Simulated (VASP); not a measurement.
Crystal: Si7N.

```
CELL_PARAMETERS angstrom
3.59832 2.07749 6.48011
-3.59832 2.07749 6.48011
0.00000 -4.15498 6.48011
ATOMIC_POSITIONS crystal
Si 0.43941 0.43941 0.43941
Si 0.56059 0.56059 0.56059
Si 0.43703 0.94397 0.43703
Si 0.56297 0.05603 0.56297
Si 0.56297 0.56297 0.05603
Si 0.43703 0.43703 0.94397
Si 0.96096 0.96096 0.40007
Si 0.40007 0.96096 0.96096
Si 0.96096 0.40007 0.96096
Si 0.59993 0.03904 0.03904
Si 0.03904 0.03904 0.59993
Si 0.03904 0.59993 0.03904
Si 0.94397 0.43703 0.43703
Si 0.05603 0.56297 0.56297
N 0.09489 0.09489 0.09489
N 0.90511 0.90511 0.90511
```

Base run:

| Property | Result |
| --- | --- |
| Program | VASP 6.6.1 |
| Functional | r2SCAN |
| Potentials or basis | VASP PAW PBE potentials, release 64 (Si, N) |
| Cutoff | 520 eV |
| k mesh | 6 × 6 × 6 |
| Occupations | gaussian, width 0.1 eV |
| Spin | no spin polarisation |

Its results: band gap on the k mesh zero (bands 33 and 34 overlap by 0.82 eV); pressure -2.0 GPa; largest force 0.142 eV/Å.

Question: The run is repeated on the same cell with these changes: functional from r2SCAN to PBE. What comes out?

Answer: Band gap on the k mesh zero (bands 33 and 34 overlap by 0.77 eV); pressure -0.1 GPa; largest force 0.010 eV/Å.

Caveats: the PAW data sets were made with another functional, which shifts forces and pressure a little (at least some runs).

Wall-clock times with 16 atoms in the input: PBE single point, 11 min on one MPI rank of AMD EPYC 9R45 (Zen 5); r2SCAN single point, 44 min on one MPI rank of AMD EPYC 7R13. Launch command: `mpirun -np 1 vasp_std > vasp.out`. Each time covers all that its run computed. The hosts were shared with other jobs, which can slow a run.
